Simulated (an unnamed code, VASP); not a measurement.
# One calculation of HfN, two programs

File INCAR:

```
SYSTEM = HfN
PREC     = Accurate       ! precision mode
ENCUT    = 600            ! plane-wave cutoff, eV
EDIFF    = 1E-6           ! SCF threshold, eV
ISMEAR   = 0              ! smearing method
SIGMA    = 0.1            ! smearing width, eV
LREAL    = .False.        ! projectors in reciprocal space
LASPH    = .True.         ! aspherical terms in the spheres
NELM     = 200            ! most SCF steps
ALGO     = Normal         ! electronic algorithm
ISIF     = 2              ! what is computed and relaxed
LWAVE    = .False.        ! write WAVECAR
LCHARG   = .True.         ! write CHGCAR
LNONCOLLINEAR= .True.         ! non-collinear magnetism
MAGMOM   = 0 0 0 0 0 0    ! initial moments
LORBIT   = 11             ! projections on sites
LSORBIT  = .True.         ! spin-orbit coupling
GGA_COMPAT= .False.      
LORBMOM  = .True.       
LMAXMIX  = 4              ! l up to which the mixer works
GGA      = PS             ! functional
LVHAR    = .True.       
NBANDS   = 27             ! bands
```

The input KPOINTS:

```
Automatic mesh
0
Gamma
  16 16 16
  0 0 0
```

POSCAR

```
HfN
1.0
    0.0000000000      2.2508648572      2.2508648572
    2.2508648572      0.0000000000      2.2508648572
    2.2508648572      2.2508648572      0.0000000000
Hf N
1 1
Direct
    0.0000000000      0.0000000000      0.0000000000
    0.5000000000      0.5000000000      0.5000000000
```

Input for the unnamed code:

```yaml
crystal:
  lattice:
    - [0.0, 2.2508648572, 2.2508648572]
    - [2.2508648572, 0.0, 2.2508648572]
    - [2.2508648572, 2.2508648572, 0.0]
  atoms:
    - { symbol: Hf, position: [0.0, 0.0, 0.0] }
    - { symbol: "N", position: [0.5, 0.5, 0.5] }
basis:
  ecutwfc: 420
kpoints:
  mp_grid: { grid: [16, 16, 16] }
hamiltonian:
  xc: pbesol
  pseudopotentials: { kind: paw_fr, paw: { folder: soft_1 } }
scf:
  occupations: { method: gaussian, width: 0.1 }
output:
  forces: true
  stress: true
  eigenvalues: true
magnetization:
  noncollinear: true
  spin_orbit: true
```

Alike in both runs: task single point; functional PBEsol; k mesh 16 × 16 × 16; occupations gaussian, width 0.1 eV; non-collinear spin, spin-orbit coupling.

```csv
,VASP,unnamed code
version,VASP 6.6.1,unnamed code
potentials or method,"VASP PAW PBE potentials, release 64 (Hf_pv, N)","plane waves, PAW"
plane-wave cutoff (eV),600,420
valence electrons in the cell,15,31
```

|  | VASP | unnamed code | unnamed code less VASP |
| --- | --- | --- | --- |
| pressure (GPa) | -2.1 | -0.4 | +1.77 |

VASP's potentials were made for PBE, not for PBEsol, and the unnamed code warns of the same on its side. VASP's potentials hold 15 valence electrons a cell and the unnamed code's 31, so a difference there can come from the potentials and not from the codes.

Time and hardware:

- unnamed code: 10 s of wall time on 2 threads of an Intel Xeon at 2.3 GHz, started by `dft run input.yaml --threads 2 --pin off --max-ram 6144MiB --backend cpu --events-out ev --progress --plain --runs-dir out`.

Each run was timed once on a host shared with other jobs, which can slow it. A run may also have computed things that aren't shown. The unnamed code was a development build.
